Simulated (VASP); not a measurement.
# Na3H2 (P-4m2) in VASP: single point with PBE+D3(BJ)

Aim: the single point of Na3H2 with PBE+D3(BJ).

Everything below comes from runs of VASP 6.6.1. Logs are shortened: lines on timing, memory, paths and dates and some standing lists are left out, and cuts for length are marked.

## (1) The cell of the first run

Symmetry: P-4m2, No. 115, tetragonal system. The conventional cell has a = 4.391 Å, b = 4.391 Å, c = 7.621 Å, α = 90.00°, β = 90.00°, γ = 90.00°. Within 5.0 Å of Na (site symmetry -4m2) lie 14 Na at 3.81 to 4.92 Å and 8 H at 4.07 to 4.74 Å. Within 2.9 Å of Na (site symmetry -4m2) lie 4 H at 2.23 Å. Na (site symmetry -4m2) has 4 H at 2.23 Å within 2.9 Å. H (site symmetry 2mm) has 4 Na at 2.23 Å within 2.9 Å.

## (2) Single point, PBE+D3(BJ)

The input, INCAR:

```
  PREC = Accurate
  ENCUT = 500
  EDIFF = 1E-6
  ISMEAR = 0
  SIGMA = 0.1
  LREAL = False
  LASPH = True
  NELM = 120
  ALGO = Normal
  ISIF = 2
  LWAVE = False
  LCHARG = True
  GGA = PE
  IVDW = 12
  LELF = True
  LVHAR = True
  NBANDS = 20
  GGA_COMPAT = False
```

The input, KPOINTS:

```
Automatic mesh
0
Gamma
  8 8 6
```

The input, POSCAR:

```
Na3H2
1.0
    4.3911846439      0.0000000000      0.0000000000
    0.0000000000      4.3911846439      0.0000000000
    0.0000000000      0.0000000000      7.6206876352
Na H
3 2
Direct
    0.0000000000      0.0000000000      0.0000000000
    0.5000000000      0.5000000000      0.5000000000
    0.0000000000      0.0000000000      0.5000000000
    0.5000000000      0.0000000000      0.5509523231
    0.0000000000      0.5000000000      0.4490476769
```

Potentials or basis: VASP PAW PBE potentials, release 64 (Na_pv, H).

Command:

```console
$ cat potpaw_PBE.64/Na_pv/POTCAR potpaw_PBE.64/H/POTCAR > POTCAR
$ mpirun -np 1 vasp_std > vasp.out
```

OUTCAR:

```text
PREC = Accurate
   ENCUT = 500
   EDIFF = 1E-6
   ISMEAR = 0
   LREAL = False
   LASPH = True
   NELM = 120
   ISIF = 2
   GGA = PE
   IVDW = 12
 IVDW          = 12

 ion  position               nearest neighbor table
   1  0.000  0.000  0.000-
   2  0.500  0.500  0.500-
   3  0.000  0.000  0.500-
   4  0.500  0.000  0.551-
   5  0.000  0.500  0.449-

  LATTYP: Found a simple tetragonal cell.
 ALAT       =     4.3911846439
 C/A-ratio  =     1.7354514222

  Lattice vectors:

 A1 = (   4.3911846439,   0.0000000000,   0.0000000000)
 A2 = (   0.0000000000,   4.3911846439,   0.0000000000)
 A3 = (   0.0000000000,   0.0000000000,   7.6206876352)

Analysis of symmetry for initial positions (statically):
=====================================================================
 Subroutine PRICEL returns:
 Original cell was already a primitive cell.

 Routine SETGRP: Setting up the symmetry group for a
 simple tetragonal supercell.

 Subroutine GETGRP returns: Found  8 space group operations
 (whereof  8 operations were pure point group operations)
 out of a pool of 16 trial point group operations.

The static configuration has the point symmetry D_2d.

Analysis of symmetry for dynamics (positions and initial velocities):
=====================================================================
 Subroutine PRICEL returns:
 Original cell was already a primitive cell.

 Routine SETGRP: Setting up the symmetry group for a
 simple tetragonal supercell.

 Subroutine GETGRP returns: Found  8 space group operations
 (whereof  8 operations were pure point group operations)
 out of a pool of 16 trial point group operations.

The dynamic configuration has the point symmetry D_2d.

 Subroutine INISYM returns: Found  8 space group operations
 (whereof  8 operations are pure point group operations),
 and found     1 'primitive' translations

----------------------------------------------------------------------------------------

                                     Primitive cell

  volume of cell :     146.9459

  direct lattice vectors                    reciprocal lattice vectors
     4.391184644  0.000000000  0.000000000     0.227728980  0.000000000  0.000000000
     0.000000000  4.391184644  0.000000000     0.000000000  0.227728980  0.000000000
     0.000000000  0.000000000  7.620687635     0.000000000  0.000000000  0.131221754

  length of vectors
     4.391184644  4.391184644  7.620687635     0.227728980  0.227728980  0.131221754

  position of ions in fractional coordinates (direct lattice)
     0.000000000  0.000000000  0.000000000
     0.500000000  0.500000000  0.500000000
     0.000000000  0.000000000  0.500000000
     0.500000000  0.000000000  0.550952323
     0.000000000  0.500000000  0.449047677

  ion indices of the primitive-cell ions
   primitive index   ion index
                 1           1
                 2           2
                 3           3
                 4           4
                 5           5

----------------------------------------------------------------------------------------

 KPOINTS: Automatic mesh

Automatic generation of k-mesh.
 Grid dimensions read from file:
 generate k-points for:    8    8    6

 Generating k-lattice:

  Cartesian coordinates                     Fractional coordinates (reciprocal lattice)
     0.028466123  0.000000000  0.000000000     0.125000000  0.000000000  0.000000000
     0.000000000  0.028466123  0.000000000     0.000000000  0.125000000  0.000000000
     0.000000000  0.000000000  0.021870292     0.000000000  0.000000000  0.166666667

  Length of vectors
     0.028466123  0.028466123  0.021870292

  Shift w.r.t. Gamma in fractional coordinates (k-lattice)
     0.000000000  0.000000000  0.000000000

 Subroutine IBZKPT returns following result:
 ===========================================

 Found     60 irreducible k-points:

 Following reciprocal coordinates:
            Coordinates               Weight
  0.000000  0.000000  0.000000      1.000000
  0.125000  0.000000  0.000000      4.000000
  0.250000  0.000000  0.000000      4.000000
  0.375000  0.000000  0.000000      4.000000
  0.500000  0.000000  0.000000      2.000000
  0.125000  0.125000  0.000000      4.000000
[... 16 lines left out ...]
  0.375000  0.125000  0.166667     16.000000
  0.500000  0.125000  0.166667      8.000000
 [... further k-points ...]
   k-points           NKPTS =     60   k-points in BZ     NKDIM =     60   number of bands    NBANDS=     20
   number of dos      NEDOS =    301   number of ions     NIONS =      5
   total plane-waves  NPLWV =  57344
   dimension x,y,z NGX =    32 NGY =   32 NGZ =   56
   dimension x,y,z NGXF=    64 NGYF=   64 NGZF=  112
   ions per type =               3   2
   NGX,Y,Z   is equivalent  to a cutoff of  12.11, 12.11, 12.22 a.u.
   NGXF,Y,Z  is equivalent  to a cutoff of  24.23, 24.23, 24.43 a.u.
 SYSTEM =  unknown system
   PREC   = accura    normal or accurate (medium, high low for compatibility)
   ISTART =      0    job   : 0-new  1-cont  2-samecut
   ICHARG =      2    charge: 1-file 2-atom 10-const
   ISPIN  =      1    spin polarized calculation?
   LNONCOLLINEAR =      F non collinear calculations
   LSORBIT =      F    spin-orbit coupling
   LASPH  =      T    aspherical Exc in radial PAW
   ENCUT  =  500.0 eV  36.75 Ry    6.06 a.u.   8.01  8.01 13.89*2*pi/ulx,y,z
   NELM   =    120;   NELMIN=  2; NELMDL= -5     # of ELM steps
   EDIFF  = 0.1E-05   stopping-criterion for ELM
   LREAL  =      F    real-space projection
   EDIFFG = 0.1E-04   stopping-criterion for IOM
   NSW    =      0    number of steps for IOM
   IBRION =     -1    ionic relax: 0-MD 1-quasi-New 2-CG
   NFREE  =      0    steps in history (QN), initial steepest desc. (CG)
   ISIF   =      2    stress and relaxation
   ISYM   =      2    0-nonsym 1-usesym 2-fastsym
   POTIM  = 0.5000    time-step for ionic-motion
   TEBEG  =    0.0;   TEEND  =   0.0 temperature during run
   PSTRESS=    0.0 pullay stress
   NELECT =      23.0000    total number of electrons
   NUPDOWN=      -1.0000    fix difference up-down
   EMIN   =  10.00;   EMAX   =-10.00  energy-range for DOS
   EFERMI =   0.00;   METHOD = LEGACY
   ISMEAR =     0;   SIGMA  =   0.10  broadening in eV -4-tet -1-fermi 0-gaus
   EFERMI_NEDOS =   21; number of points for ismear=-14 and -15
   IALGO  =     38    algorithm
   IMIX   =      4    mixing-type and parameters
     AMIX     =   0.40;   BMIX     =  1.00
     AMIX_MAG =   1.60;   BMIX_MAG =  1.00
  volume/ion in A,a.u.               =      29.39       198.33
  Fermi-wavevector in a.u.,A,eV,Ry     =   0.882263  1.667236 10.590621  0.778389
  Thomas-Fermi vector in A             =   2.002871
   LORBIT       =      0    0 simple, 1 ext, 2 COOP (PROOUT), +10 PAW based schemes
   GGA     = PE    functional components
   LHFCALC =     F    Hartree Fock is set to
   AEXX    =    0.0000 exact exchange contribution
   IVDW    =    12    specifies the selected vdW correction
   LEPSILON=     F    determine dielectric tensor
   LRPA    =     F    only Hartree local field effects (RPA)
 non-spin polarized calculation
 Gauss-broadening in eV      SIGMA  =   0.10
  energy-cutoff  :      500.00
  volume of cell :      146.95
 maximum number of plane-waves:      3784
   NGX = 17   NGY = 17   NGZ = 27

 number of electron      23.0000015 magnetization

 Free energy of the ion-electron system (eV)
  ---------------------------------------------------
  ext. energy  EPLUGINS =         0.00000000
  ---------------------------------------------------
  free energy    TOTEN  =       -10.47513242 eV

  energy without entropy =      -10.47116765  energy(sigma->0) =      -10.47315004

 E-fermi :  -0.5155     XC(G=0):  -5.7970

 val. band max:       -0.5539898374   @ k =   0.3750   0.0000   0.1667
 cond. band min:      -0.4950826059   @ k =   0.2500   0.2500   0.0000
 fundamental gap:      0.0589072316
 Fermi energy:        -0.5155320700

 k-point     1 :       0.0000    0.0000    0.0000
  band No.  band energies     occupation
      1     -26.2463      2.00000
      2     -26.2196      2.00000
      3     -26.2196      2.00000
      4     -24.6881      2.00000
      5     -24.6041      2.00000
      6     -24.6041      2.00000
[... 12 lines left out ...]
     19       6.6769      0.00000
     20       6.6769      0.00000

 k-point     2 :       0.1250    0.0000    0.0000
  band No.  band energies     occupation
      1     -26.2463      2.00000
      2     -26.2200      2.00000
      3     -26.2196      2.00000
      4     -24.6878      2.00000
      5     -24.6022      2.00000
      6     -24.6013      2.00000
[... 12 lines left out ...]
     19       6.4214      0.00000
     20       6.7893      0.00000

 k-point     3 :       0.2500    0.0000    0.0000
  band No.  band energies     occupation
      1     -26.2462      2.00000
      2     -26.2209      2.00000
      3     -26.2195      2.00000
      4     -24.6871      2.00000
      5     -24.5971      2.00000
      6     -24.5937      2.00000
[... 12 lines left out ...]
     19       6.8332      0.00000
     20       7.0809      0.00000

 k-point     4 :       0.3750    0.0000    0.0000
  band No.  band energies     occupation
      1     -26.2462      2.00000
      2     -26.2219      2.00000
      3     -26.2194      2.00000
      4     -24.6864      2.00000
      5     -24.5908      2.00000
      6     -24.5850      2.00000
[... 429 lines left out ...]
 k-point    23 :       0.3750    0.1250    0.1667
  band No.  band energies     occupation
      1     -26.2461      2.00000
      2     -26.2219      2.00000
      3     -26.2198      2.00000
      4     -24.6863      2.00000
      5     -24.6013      2.00000
      6     -24.5849      2.00000
[... 12 lines left out ...]
     19       6.3263      0.00000
     20       6.7913      0.00000

 k-point    24 :       0.5000    0.1250    0.1667
  band No.  band energies     occupation
      1     -26.2461      2.00000
      2     -26.2222      2.00000
      3     -26.2198      2.00000
      4     -24.6861      2.00000
      5     -24.5944      2.00000
      6     -24.5894      2.00000
[... 12 lines left out ...]
     19       6.2673      0.00000
     20       6.7651      0.00000

 [... further k-points ...]

------------------------ aborting loop because EDIFF is reached ----------------------------------------

 Edisp (eV)   -0.44685

 E8    (eV) :    -0.2011

  FORCE on cell =-STRESS in cart. coord.  units (eV):
  Direction    XX          YY          ZZ          XY          YZ          ZX
  --------------------------------------------------------------------------------------
  -------------------------------------------------------------------------------------
  Total      -0.46351    -0.46351    -0.45671     0.00000     0.00000     0.00000
  in kB      -5.05370    -5.05370    -4.97954     0.00000     0.00000     0.00000
  external pressure =       -5.03 kB  Pullay stress =        0.00 kB

 VOLUME and BASIS-vectors are now :
 -----------------------------------------------------------------------------
  energy-cutoff  :      500.00
  volume of cell :      146.95
      direct lattice vectors                 reciprocal lattice vectors
     4.391184644  0.000000000  0.000000000     0.227728980  0.000000000  0.000000000
     0.000000000  4.391184644  0.000000000     0.000000000  0.227728980  0.000000000
     0.000000000  0.000000000  7.620687635     0.000000000  0.000000000  0.131221754

 POSITION                                       TOTAL-FORCE (eV/Angst)
 -----------------------------------------------------------------------------------
      0.00000      0.00000      0.00000        -0.000000     -0.000000      0.000000
      2.19559      2.19559      3.81034        -0.000000      0.000000      0.000000
      0.00000      0.00000      3.81034         0.000000     -0.000000      0.000000
      2.19559      0.00000      4.19864        -0.000000     -0.000000      0.004390
      0.00000      2.19559      3.42205        -0.000000     -0.000000     -0.004390
 -----------------------------------------------------------------------------------
    total drift:                                0.000000      0.000000     -0.000000

  FREE ENERGIE OF THE ION-ELECTRON SYSTEM (eV)
  ---------------------------------------------------
  free  energy   TOTEN  =       -10.9219853018 eV

  energy  without entropy=      -10.9180205285  energy(sigma->0) =      -10.92000292
```

It took 2.1 min on 1 thread of Intel Xeon 8481C, shared host; peak memory 0.3 GiB.

Results:

```yaml
Free_energy: -10.9220 eV
Pressure: -0.5 GPa
Largest_force: 0.004 eV/Å
Band_gap_on_the_k_mesh: zero (an odd number of electrons rules out a gap without spin polarisation)
Dispersion_energy_per_atom: -0.089 eV
```

Forces in eV/Å, atoms in the order of the input:
```
Na   0.000  0.000  0.000
Na   0.000  0.000  0.000
Na   0.000  0.000  0.000
H    0.000  0.000  0.004
H    0.000  0.000 -0.004
```

The gap in the log of VASP goes by the Fermi energy; the results here count the filled bands.